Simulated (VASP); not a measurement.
Hf4Si, 5 atoms in the cell. Symmetry: P4/mmm, No. 123, tetragonal system. The conventional cell has a = 5.063 Å, b = 5.063 Å, c = 4.926 Å, α = 90.00°, β = 90.00°, γ = 90.00°. Within 3.3 Å of Hf (site symmetry mmm) lie 2 Hf at 2.53 Å. Hf (site symmetry 4/mmm) has 2 Si at 2.46 Å and 4 Hf at 2.53 Å within 3.3 Å. Hf (site symmetry 4/mmm) has 16 Hf at 3.53 to 4.35 Å and 4 Si at 3.58 Å within 4.6 Å. Si (site symmetry 4/mmm) has 2 Hf at 2.46 Å within 3.3 Å. The cell was generated, and may not be a known phase.

```yaml
Program: VASP 6.6.1
Task: single point
Functional: PBE
Potentials_or_basis: VASP PAW PBE potentials, release 64 (Hf_pv, Si)
Cutoff: 500 eV
k_mesh: 4 × 4 × 4
Occupations: gaussian, width 0.2 eV
Spin: no spin polarisation
Dipole_correction: no
Further_INCAR_settings: ALGO = Normal; EDIFF = 1e-06; NBANDS = 30
```

Potentials or basis: VASP PAW PBE potentials, release 64 (Hf_pv, Si).

The run is started by

```bash
$ cat potpaw_PBE.64/Hf_pv/POTCAR potpaw_PBE.64/Si/POTCAR > POTCAR
$ mpirun -np 1 vasp_std > vasp.out
```

Hardware: 1 thread of Intel Xeon 8481C, on a shared host.

Q: Estimate the wall time of this run.

A: It took 93 s on 1 thread of Intel Xeon 8481C, with other jobs on the host, peak memory 0.25 GiB. Counts: scf iterations 16, k points 18.
